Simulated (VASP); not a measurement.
Here is a VASP 6.6.1 calculation.

INCAR

```
SYSTEM = Cs
ALGO     = Normal         ! electronic algorithm
EDIFF    = 1E-6           ! SCF threshold, eV
ENCUT    = 500            ! plane-wave cutoff, eV
GGA      = PS             ! functional
GGA_COMPAT= .FALSE.      
ISIF     = 2              ! what is computed and relaxed
ISMEAR   = -1             ! smearing method
ISPIN    = 2              ! spin polarisation
IVDW     = 13             ! dispersion correction
LASPH    = .TRUE.         ! aspherical terms in the spheres
LCHARG   = .FALSE.        ! write CHGCAR
LORBIT   = 11             ! projections on sites
LREAL    = .FALSE.        ! projectors in reciprocal space
LWAVE    = .FALSE.        ! write WAVECAR
MAGMOM   = 1              ! initial moments
NBANDS   = 14             ! bands
NELM     = 200            ! most SCF steps
PREC     = Accurate       ! precision mode
SIGMA    = 0.01           ! smearing width, eV
```

The input KPOINTS:

```
k-points
0
G
  1 1 1
  0 0 0
```

POSCAR

```
Cs
1.0
    9.0000000000      0.0000000000      0.0000000000
    0.0000000000      9.5000000000      0.0000000000
    0.0000000000      0.0000000000     10.0000000000
Cs
1
Direct
    0.5000000000      0.5000000000      0.5000000000
```

Potentials or basis: VASP PAW PBE potentials, release 64 (Cs_sv).

Launch:

```console
$ cat potpaw_PBE.64/Cs_sv/POTCAR > POTCAR
$ mpirun -np 1 vasp_gam > vasp.out
```

Task: Estimate the net moment.

Result: 1.00 μB per cell.

Task: Estimate the dispersion energy per atom.

Result: -0.079 eV.

Task: Predict the pressure.

Result: -0.1 GPa.

Caveat: the PAW data sets were made with another functional, which shifts forces and pressure a little.

Cost: the PBEsol+D4 single point behind this took 2.8 min of wall time on one MPI rank of Intel Xeon Platinum 8488C (Sapphire Rapids). The host was shared, so the time is rough.
